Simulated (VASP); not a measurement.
The system is NdZrS2.

```
Nd Zr S
1.0
     3.66487    0.00000    0.00000
     0.00000    4.12209    0.00000
     0.00000    0.00000    7.47503
Nd Zr S
1 1 2
Direct
  0.50000 0.00000 0.50000
  0.00000 0.50000 0.00000
  0.00000 0.50000 0.70687
  0.00000 0.50000 0.29313
```

The cell was generated, and may not be a known phase.

```yaml
Program: VASP 6.6.1
Task: relaxation of cell and atoms
Functional: PBE
Potentials_or_basis: VASP PAW PBE potentials, release 64 (Nd_3, Zr_sv, S), 4f in core
Cutoff: 500 eV
k_mesh: 5 × 5 × 3
Occupations: gaussian, width 0.2 eV
Spin: no spin polarisation
```

At the start: pressure 4.2 GPa; volume 28.23 Å³/atom.

Question: How do energy, volume and symmetry change on relaxing?

Answer: Over 11 steps the energy falls by 487.5 meV/atom and the volume is 25.47 Å³/atom (-9.8 %); space group Pmmm (No. 47, to 0.1 Å) before, P4/mmm (No. 123, to 0.1 Å).

The path:
```
step  energy change (eV)  largest force (eV/Å)  pressure (GPa)  volume (Å³)
   1              0.0000                5.2024            4.17       112.92
   2             -0.2698                0.6979           -7.85       121.26
   3             -1.4337                0.3039           -7.42       117.34
   4             -1.4532                0.1395           -7.02       117.00
   5             -1.4575                0.0828           -6.49       116.61
   6             -1.9091                0.4512            0.60       100.96
   7             -1.9094                0.4310            0.35       101.33
   8             -1.9433                0.1442            0.29       101.44
   9             -1.9487                0.0333            0.30       101.49
  10             -1.9491                0.0413           -0.43       102.19
  11             -1.9502                0.0081           -0.10       101.87
```

Final structure:
```xyz
4
Lattice="3.5606 0.0000 0.0000 0.0000 3.5589 0.0000 0.0000 0.0000 8.0389" Properties=species:S:1:pos:R:3 pbc="T T T"
Nd    1.7803    0.0000    4.0195
Zr    0.0000    1.7794    0.0000
S     0.0000    1.7794    5.5592
S     0.0000    1.7794    2.4797
```

Caveat: an odd number of electrons without spin polarisation forces a metal; a magnetic or distorted state may lie lower; the run has no spin polarisation.

Cost: the PBE cell relaxation behind this (4 atoms in its input) needed 4.7 min of wall time on one MPI rank of Intel Xeon 6975P-C (Granite Rapids). Launch command: `mpirun -np 1 vasp_std > vasp.out`. The host was shared with other jobs, which can slow a run.
